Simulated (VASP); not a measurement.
Set up this calculation in VASP 6.6.1, as the native input.

| Item | Value |
| --- | --- |
| Task | single point |
| Functional | PBE |
| Potentials or basis | VASP PAW PBE potentials, release 64 (B, N) |
| Cutoff | 600 eV |
| k mesh | 4 × 4 × 4 |
| Occupations | fermi-dirac, width 0.05 eV |
| Spin | no spin polarisation |
| Dipole correction | no |
| Further INCAR settings | ALGO = Normal; EDIFF = 1e-06; NBANDS = 11 |

The structure of BN (zinc blende type) lies in POSCAR:

```
BN
1.0
    0.0000000000      1.8150000000      1.8150000000
    1.8150000000      0.0000000000      1.8150000000
    1.8150000000      1.8150000000      0.0000000000
B N
1 1
Direct
    0.0095429797      0.0095429797      0.0095429797
    0.2500000000      0.2500000000      0.2500000000
```

One way to write it, as run:

INCAR

```
PREC = Accurate
ENCUT = 600
EDIFF = 1E-6
ISMEAR = -1
SIGMA = 0.05
LREAL = F
LASPH = T
NELM = 120
ALGO = Normal
ISIF = 2
LWAVE = F
LCHARG = F
GGA = PE
NBANDS = 11
GGA_COMPAT = F
```

KPOINTS

```
regular mesh
0
Gamma
  4 4 4
```

Potentials or basis: VASP PAW PBE potentials, release 64 (B, N).

Run with:

```bash
$ cat potpaw_PBE.64/B/POTCAR potpaw_PBE.64/N/POTCAR > POTCAR
$ mpirun -np 1 vasp_std > vasp.out
```

Results of the run:

```
Pressure               : 0.1 GPa
Largest force          : 1.623 eV/Å
Band gap on the k mesh : 4.09 eV (least direct gap 8.17 eV)
```

Caveat: the k points lie up to 0.75 Å⁻¹ apart; forces of over 1 eV/Å act on the atoms, so gaps and moduli don't describe the material at rest.

It took 4.2 s on 1 thread of Intel Xeon 8481C (shared host), peak memory 0.13 GiB.
